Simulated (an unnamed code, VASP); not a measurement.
One calculation of CoO, two programs

```xyz
4
Lattice="-2.1400 -2.1400 4.3140 -4.3140 -2.1400 2.1400 -2.1400 -4.3140 2.1400" Properties=species:S:1:pos:R:3 pbc="T T T"
Co    0.0000    0.0000    0.0000
Co   -4.2970   -4.2970    4.2970
O     2.1656    2.1656    2.1826
O    -2.1314   -2.1314    6.4796
```

Alike in both runs: functional PBE; k mesh 9 × 9 × 9; occupations gaussian, width 0.1 eV; collinear spin; Hubbard terms Co d U = 5.3 eV.

The unnamed code relaxed the structure, and its values are those at the end. VASP's run is a single point on that final structure, the one shown.

```csv
,VASP,unnamed code
version,VASP 6.6.1,unnamed code
potentials or method,"VASP PAW PBE potentials, release 64 (Co, O)","scalar-relativistic, plane waves, PAW"
plane-wave cutoff (eV),600,420
valence electrons in the cell,30,46
```

The unnamed code gave:

```
pressure (GPa)                                                : 0.1
net moment per atom (μB)                                      : 0.00
size of the moment on the site where the two differ most (μB) : 2.61
```

Q: What did VASP give for the same quantities?

A: Pressure (GPa): -8.5; net moment per atom (μB): 0.00; size of the moment on the site where the two differ most (μB): 2.75.

Site moments also hang on the region over which each program counts them. The programs project onto different local orbitals, so the same U acts differently, and such runs can settle in different states. VASP's potentials hold 30 valence electrons a cell and the unnamed code's 46, so a difference there can come from the potentials and not from the codes.

Cost of the runs:

- unnamed code: 51 s of wall time on 1 thread of an Arm Neoverse V2, started by `dft run input.yaml --threads 1 --pin off --max-ram 3072MiB --backend cpu --events-out ev --progress --plain --runs-dir out`.

Each run was timed once on a shared host, so it is rough. The unnamed code's time covers its whole relaxation, of 6 steps. The unnamed code was a development build. These times show the scale of the cost.
